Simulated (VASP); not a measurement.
# SiRuCl (P6_3/mmc) in VASP: a series of runs

The runs below take SiRuCl through single point, with PBE.

Everything below comes from runs of VASP 6.6.1. Logs are shortened: lines on timing, memory, paths and dates and some standing lists are left out, and cuts for length are marked.

## Step 1: The cell of the first run

Symmetry: P6_3/mmc, No. 194, hexagonal system. Conventional cell: a = 4.442 Å, b = 4.442 Å, c = 5.675 Å, α = 90.00°, β = 90.00°, γ = 120.00°. Within 3.4 Å of Si (site symmetry -6m2) lie 5 Cl at 2.56 to 2.84 Å and 6 Ru at 2.93 Å. Within 3.7 Å of Ru (site symmetry -3m) lie 2 Ru at 2.84 Å and 6 Si at 2.93 Å and 6 Cl at 2.93 Å. Cl (site symmetry -6m2) has 5 Si at 2.56 to 2.84 Å and 6 Ru at 2.93 Å within 3.4 Å.

## Step 2: Single point, PBE, collinear spin, ferromagnetic start

Contents of INCAR:

```
ALGO     = Normal         # electronic algorithm
EDIFF    = 1E-6           # SCF threshold, eV
ENCUT    = 500            # plane-wave cutoff, eV
GGA      = PE             # functional
GGA_COMPAT= False        
ISIF     = 2              # what is computed and relaxed
ISMEAR   = 0              # smearing method
ISPIN    = 2              # spin polarisation
LASPH    = True           # aspherical terms in the spheres
LCHARG   = False          # write CHGCAR
LMAXMIX  = 4              # l up to which the mixer works
LORBIT   = 11             # projections on sites
LREAL    = False          # projectors in reciprocal space
LWAVE    = False          # write WAVECAR
MAGMOM   = 0 0 1 1 0 0    # initial moments
NBANDS   = 38             # bands
NELM     = 200            # most SCF steps
PREC     = Accurate       # precision mode
SIGMA    = 0.1            # smearing width, eV
```

Contents of KPOINTS:

```
k-points
0
Gamma
  6 6 2
```

Contents of POSCAR:

```
SiRuCl
1.0
    4.4417290497      0.0000000000      0.0000000000
   -2.2208645248      3.8466501937      0.0000000000
    0.0000000000      0.0000000000      5.6748004233
Si Ru Cl
2 2 2
Direct
    0.3333333333      0.6666666667      0.2500000000
    0.6666666667      0.3333333333      0.7500000000
    0.0000000000      0.0000000000      0.0000000000
    0.0000000000      0.0000000000      0.5000000000
    0.3333333333      0.6666666667      0.7500000000
    0.6666666667      0.3333333333      0.2500000000
```

Potentials or basis: VASP PAW PBE potentials, release 64 (Si, Ru_pv, Cl).

Launch:

```console
$ cat potpaw_PBE.64/Si/POTCAR potpaw_PBE.64/Ru_pv/POTCAR potpaw_PBE.64/Cl/POTCAR > POTCAR
$ mpirun -np 1 vasp_std > vasp.out
```

OUTCAR:

```text
EDIFF = 1E-6
   ENCUT = 500
   GGA = PE
   ISIF = 2
   ISMEAR = 0
   ISPIN = 2
   LASPH = True
   LORBIT = 11
   LREAL = False
   NELM = 200
   PREC = Accurate

 ion  position               nearest neighbor table
   1  0.333  0.667  0.250-   6 2.56   6 2.56   6 2.56   5 2.84   5 2.84   3 2.93   4 2.93   4 2.93
                             3 2.93   4 2.93   3 2.93
   2  0.667  0.333  0.750-   5 2.56   5 2.56   5 2.56   6 2.84   6 2.84   3 2.93   4 2.93   3 2.93
                             4 2.93   3 2.93   4 2.93
   3  0.000  0.000  0.000-   4 2.84   4 2.84   1 2.93   5 2.93   6 2.93   2 2.93   1 2.93   5 2.93
                             2 2.93   6 2.93   2 2.93   6 2.93   1 2.93   5 2.93
   4  0.000  0.000  0.500-   3 2.84   3 2.84   1 2.93   5 2.93   6 2.93   2 2.93   1 2.93   5 2.93
                             2 2.93   6 2.93   2 2.93   6 2.93   1 2.93   5 2.93
   5  0.333  0.667  0.750-   2 2.56   2 2.56   2 2.56   1 2.84   1 2.84   3 2.93   4 2.93   4 2.93
                             3 2.93   4 2.93   3 2.93
   6  0.667  0.333  0.250-   1 2.56   1 2.56   1 2.56   2 2.84   2 2.84   3 2.93   4 2.93   3 2.93
                             4 2.93   3 2.93   4 2.93

  LATTYP: Found a hexagonal cell.
 ALAT       =     4.4417290497
 C/A-ratio  =     1.2776106691

  Lattice vectors:

 A1 = (   4.4417290497,   0.0000000000,   0.0000000000)
 A2 = (  -2.2208645248,   3.8466501937,   0.0000000000)
 A3 = (   0.0000000000,   0.0000000000,   5.6748004233)

Analysis of symmetry for initial positions (statically):
=====================================================================
 Subroutine PRICEL returns:
 Original cell was already a primitive cell.

 Routine SETGRP: Setting up the symmetry group for a
 hexagonal supercell.

 Subroutine GETGRP returns: Found 24 space group operations
 (whereof 12 operations were pure point group operations)
 out of a pool of 24 trial point group operations.

The static configuration has the point symmetry D_3d.
 The point group associated with its full space group is D_6h.

Analysis of symmetry for dynamics (positions and initial velocities):
=====================================================================
 Subroutine PRICEL returns:
 Original cell was already a primitive cell.

 Routine SETGRP: Setting up the symmetry group for a
 hexagonal supercell.

 Subroutine GETGRP returns: Found 24 space group operations
 (whereof 12 operations were pure point group operations)
 out of a pool of 24 trial point group operations.

The dynamic configuration has the point symmetry D_3d.
 The point group associated with its full space group is D_6h.

Analysis of structural, dynamic, and magnetic symmetry:
=====================================================================
 Subroutine PRICEL returns:
 Original cell was already a primitive cell.

 Routine SETGRP: Setting up the symmetry group for a
 hexagonal supercell.

 Subroutine GETGRP returns: Found 24 space group operations
 (whereof 12 operations were pure point group operations)
 out of a pool of 24 trial point group operations.

The overall configuration has the point symmetry D_3d.
 The point group associated with its full space group is D_6h.

 Subroutine INISYM returns: Found 24 space group operations
 (whereof 12 operations are pure point group operations),
 and found     1 'primitive' translations

----------------------------------------------------------------------------------------

                                     Primitive cell

  volume of cell :      96.9584

  direct lattice vectors                    reciprocal lattice vectors
     4.441729050  0.000000000  0.000000000     0.225137551  0.129983226  0.000000000
    -2.220864525  3.846650194  0.000000000     0.000000000  0.259966451  0.000000000
     0.000000000  0.000000000  5.674800423     0.000000000  0.000000000  0.176217651

  length of vectors
     4.441729050  4.441729050  5.674800423     0.259966451  0.259966451  0.176217651

  position of ions in fractional coordinates (direct lattice)
     0.333333333  0.666666667  0.250000000
     0.666666667  0.333333333  0.750000000
     0.000000000  0.000000000  0.000000000
[... 52 lines left out ...]
  0.166667  0.166667  0.500000      6.000000
  0.333333  0.166667  0.500000     12.000000
  0.333333  0.333333  0.500000      2.000000
   k-points           NKPTS =     14   k-points in BZ     NKDIM =     14   number of bands    NBANDS=     38
   number of dos      NEDOS =    301   number of ions     NIONS =      6
   total plane-waves  NPLWV =  43008
   dimension x,y,z NGX =    32 NGY =   32 NGZ =   42
   dimension x,y,z NGXF=    64 NGYF=   64 NGZF=   84
   ions per type =               2   2   2
   NGX,Y,Z   is equivalent  to a cutoff of  11.98, 11.98, 12.30 a.u.
   NGXF,Y,Z  is equivalent  to a cutoff of  23.95, 23.95, 24.61 a.u.
 SYSTEM =  unknown system
   PREC   = accura    normal or accurate (medium, high low for compatibility)
   ISTART =      0    job   : 0-new  1-cont  2-samecut
   ICHARG =      2    charge: 1-file 2-atom 10-const
   ISPIN  =      2    spin polarized calculation?
   LNONCOLLINEAR =      F non collinear calculations
   LSORBIT =      F    spin-orbit coupling
   LASPH  =      T    aspherical Exc in radial PAW
   ENCUT  =  500.0 eV  36.75 Ry    6.06 a.u.   8.10  8.10 10.35*2*pi/ulx,y,z
   NELM   =    200;   NELMIN=  2; NELMDL= -5     # of ELM steps
   EDIFF  = 0.1E-05   stopping-criterion for ELM
   LREAL  =      F    real-space projection
   EDIFFG = 0.1E-04   stopping-criterion for IOM
   NSW    =      0    number of steps for IOM
   IBRION =     -1    ionic relax: 0-MD 1-quasi-New 2-CG
   NFREE  =      0    steps in history (QN), initial steepest desc. (CG)
   ISIF   =      2    stress and relaxation
   ISYM   =      2    0-nonsym 1-usesym 2-fastsym
   POTIM  = 0.5000    time-step for ionic-motion
   TEBEG  =    0.0;   TEEND  =   0.0 temperature during run
   PSTRESS=    0.0 pullay stress
   NELECT =      50.0000    total number of electrons
   NUPDOWN=      -1.0000    fix difference up-down
   EMIN   =  10.00;   EMAX   =-10.00  energy-range for DOS
   EFERMI =   0.00;   METHOD = LEGACY
   ISMEAR =     0;   SIGMA  =   0.10  broadening in eV -4-tet -1-fermi 0-gaus
   EFERMI_NEDOS =   21; number of points for ismear=-14 and -15
   IALGO  =     38    algorithm
   IMIX   =      4    mixing-type and parameters
     AMIX     =   0.40;   BMIX     =  1.00
     AMIX_MAG =   1.60;   BMIX_MAG =  1.00
  volume/ion in A,a.u.               =      16.16       109.05
  Fermi-wavevector in a.u.,A,eV,Ry     =   1.312814  2.480858 23.449361  1.723479
  Thomas-Fermi vector in A             =   2.443180
   LORBIT       =     11    0 simple, 1 ext, 2 COOP (PROOUT), +10 PAW based schemes
   GGA     = PE    functional components
   LHFCALC =     F    Hartree Fock is set to
   AEXX    =    0.0000 exact exchange contribution
   IVDW    =     0    specifies the selected vdW correction
   LEPSILON=     F    determine dielectric tensor
   LRPA    =     F    only Hartree local field effects (RPA)
 spin polarized calculation
 Gauss-broadening in eV      SIGMA  =   0.10
  energy-cutoff  :      500.00
  volume of cell :       96.96
 maximum number of plane-waves:      2479
   NGX = 17   NGY = 17   NGZ = 21

 number of electron      50.0000018 magnetization       2.5030680

 Free energy of the ion-electron system (eV)
  ---------------------------------------------------
  ext. energy  EPLUGINS =         0.00000000
  ---------------------------------------------------
  free energy    TOTEN  =       -26.04598231 eV

  energy without entropy =      -26.00309018  energy(sigma->0) =      -26.02453624

 E-fermi :   9.0773     XC(G=0): -11.5561

 val. band max:        9.0769338650   @ k =   0.5000  -0.0000   0.5000
 cond. band min:       9.0862778584   @ k =   0.3333  -0.0000   0.5000
 fundamental gap:      0.0093439934
 Fermi energy:         9.0772602275

 spin component 1

 k-point     1 :       0.0000    0.0000    0.0000
  band No.  band energies     occupation
      1     -33.7268      1.00000
      2     -33.5349      1.00000
      3     -33.5349      1.00000
      4     -33.5013      1.00000
      5     -33.5013      1.00000
      6     -33.4076      1.00000
[... 549 lines left out ...]
     36      15.3701      0.00000
     37      16.9695      0.00000
 Fermi energy:         9.0772602275

 spin component 2

 k-point     1 :       0.0000    0.0000    0.0000
  band No.  band energies     occupation
      1     -32.7637      1.00000
      2     -32.6692      1.00000
      3     -32.6692      1.00000
      4     -32.6350      1.00000
      5     -32.6350      1.00000
      6     -32.4327      1.00000
[... 549 lines left out ...]
     36      15.4596      0.00000
     37      17.0909      0.00000
 [bands above 37 left out]

------------------------ aborting loop because EDIFF is reached ----------------------------------------

  FORCE on cell =-STRESS in cart. coord.  units (eV):
  Direction    XX          YY          ZZ          XY          YZ          ZX
  --------------------------------------------------------------------------------------
  -------------------------------------------------------------------------------------
  Total       -0.0169796     -0.0169796     -0.1786954     -0.0000000      0.0000000      0.0000000
  in kB       -0.2805780     -0.2805780     -2.9528306     -0.0000000      0.0000000      0.0000000
  external PRESSURE =      -1.1713288 kB  Pullay stress =       0.0000000 kB

 VOLUME and BASIS-vectors are now :
 -----------------------------------------------------------------------------
  energy-cutoff  :      500.00
  volume of cell :       96.96
      direct lattice vectors                 reciprocal lattice vectors
     4.441729050  0.000000000  0.000000000     0.225137551  0.129983226  0.000000000
    -2.220864525  3.846650194  0.000000000     0.000000000  0.259966451  0.000000000
     0.000000000  0.000000000  5.674800423     0.000000000  0.000000000  0.176217651

 POSITION                                       TOTAL-FORCE (eV/Angst)
 -----------------------------------------------------------------------------------
     -0.00000      2.56443      1.41870         0.000000     -0.000000      0.000000
      2.22086      1.28222      4.25610        -0.000000      0.000000      0.000000
      0.00000      0.00000      0.00000        -0.000000      0.000000      0.000000
      0.00000      0.00000      2.83740        -0.000000      0.000000      0.000000
     -0.00000      2.56443      4.25610        -0.000000      0.000000      0.000000
      2.22086      1.28222      1.41870         0.000000     -0.000000      0.000000
 -----------------------------------------------------------------------------------
    total drift:                               -0.000000      0.000000      0.000000

  FREE ENERGIE OF THE ION-ELECTRON SYSTEM (eV)
  ---------------------------------------------------
  free  energy   TOTEN  =       -26.0459823050 eV

  energy  without entropy=      -26.0030901792  energy(sigma->0) =      -26.02453624

 total charge

# of ion       s       p       d       tot
------------------------------------------
    1        0.904   0.592   0.000   1.495
    2        0.904   0.592   0.000   1.495
    3        0.234   6.097   6.094  12.424
    4        0.234   6.097   6.094  12.424
    5        1.667   3.307   0.000   4.975
    6        1.667   3.307   0.000   4.975
--------------------------------------------------
tot          5.610  19.991  12.187  37.788

 magnetization (x)

# of ion       s       p       d       tot
------------------------------------------
    1        0.018  -0.035   0.000  -0.017
    2        0.018  -0.035   0.000  -0.017
    3        0.007   0.002   1.181   1.189
    4        0.007   0.002   1.181   1.189
    5       -0.000   0.069   0.000   0.069
    6       -0.000   0.069   0.000   0.069
--------------------------------------------------
tot          0.048   0.072   2.362   2.482
```

Run time: 2.3 min. Hardware: 1 thread of Intel Xeon 8259CL, shared host; peak memory 0.26 GiB.

Results:

- Free energy: -26.0460 eV
- Pressure: -0.1 GPa
- Net moment: 2.50 μB per cell
- Site moments: Si -0.02; Ru +1.19; Cl +0.07 μB
- Valence electrons inside the program's atomic spheres: Si 1.50; Ru 12.42; Cl 4.97

Stress tensor (GPa, compression positive):
```
-0.03  0.00  0.00
 0.00 -0.03  0.00
 0.00  0.00 -0.30
```

Caveat: the k points lie up to 0.55 Å⁻¹ apart.

## Step 3: Single point, PBE, collinear spin, ferromagnetic start

This run uses another cell than the first one, of 16.69 Å³/atom, 1.033 times its volume.

Contents of INCAR:

```
ALGO     = Normal         # electronic algorithm
EDIFF    = 1E-6           # SCF threshold, eV
ENCUT    = 500            # plane-wave cutoff, eV
GGA      = PE             # functional
GGA_COMPAT= F            
ISIF     = 2              # what is computed and relaxed
ISMEAR   = 0              # smearing method
ISPIN    = 2              # spin polarisation
LASPH    = T              # aspherical terms in the spheres
LCHARG   = T              # write CHGCAR
LELF     = T              # ELF
LMAXMIX  = 4              # l up to which the mixer works
LORBIT   = 11             # projections on sites
LREAL    = F              # projectors in reciprocal space
LVHAR    = T            
LWAVE    = F              # write WAVECAR
MAGMOM   = 0 0 1.28 1.28 0 0 # initial moments
NBANDS   = 38             # bands
NELM     = 200            # most SCF steps
PREC     = Accurate       # precision mode
SIGMA    = 0.1            # smearing width, eV
```

Contents of KPOINTS:

```
k-points
0
Gamma
  6 6 4
```

POSCAR, as its differences from that of step 2:

```diff
@@ -2,5 +2,5 @@
 1.0
-    4.4417290497      0.0000000000      0.0000000000
-   -2.2208645248      3.8466501937      0.0000000000
-    0.0000000000      0.0000000000      5.6748004233
+    4.5952342766      0.0000000000      0.0000000000
+   -2.2976171383      3.9795896199      0.0000000000
+    0.0000000000      0.0000000000      5.4751782451
 Si Ru Cl
```

Potentials or basis: VASP PAW PBE potentials, release 64 (Si, Ru_pv, Cl).

Launch:

```console
$ cat potpaw_PBE.64/Si/POTCAR potpaw_PBE.64/Ru_pv/POTCAR potpaw_PBE.64/Cl/POTCAR > POTCAR
$ mpirun -np 1 vasp_std > vasp.out
```

Run time: 4.4 min. Hardware: 1 thread of Intel Xeon 8259CL, shared host; peak memory 0.32 GiB.

Results (log left out):

| Quantity | Value |
| --- | --- |
| Free energy | -26.0097 eV |
| Pressure | 0.0 GPa |
| Net moment | 3.37 μB per cell |
| Site moments | Si -0.00; Ru +1.49; Cl +0.12 μB |
| Valence electrons inside the program's atomic spheres | Si 1.48; Ru 12.41; Cl 4.99 |

Stress tensor (GPa, compression positive):
```
 0.06  0.00  0.00
 0.00  0.06  0.00
 0.00  0.00 -0.21
```

Levels at points of the mesh, in eV from the Fermi level:
Spin up:
| k point | band 23 | band 24 | band 25 | band 26 | band 27 | band 28 | band 29 | band 30 |
| --- | --- | --- | --- | --- | --- | --- | --- | --- |
| (0.00, 0.00, 0.00) | -0.67 | -0.62 | -0.62 | -0.48 | -0.48 | 0.45 | 3.14 | 3.17 |
| (0.50, 0.00, 0.00) | -1.04 | -0.50 | -0.48 | -0.31 | 0.18 | 0.33 | 2.25 | 2.79 |
| (0.00, 0.00, 0.50) | -1.05 | -1.05 | -1.05 | -1.05 | 0.16 | 0.16 | 1.76 | 1.76 |
| (0.50, 0.00, 0.50) | -1.39 | -1.39 | -1.06 | -1.06 | -0.19 | -0.19 | 1.47 | 1.47 |
Spin down:
```tsv
k point	band 20	band 21	band 22	band 23	band 24	band 25	band 26	band 27
(0.00, 0.00, 0.00)	-1.22	-1.22	-0.64	-0.64	0.45	0.45	0.88	0.88
(0.50, 0.00, 0.00)	-0.48	-0.41	-0.30	-0.29	0.19	0.36	0.61	0.85
(0.00, 0.00, 0.50)	-2.50	-1.06	-1.06	0.10	0.10	0.10	0.10	0.35
(0.50, 0.00, 0.50)	-1.50	-1.09	-1.09	-0.12	-0.12	-0.06	-0.06	0.18
```
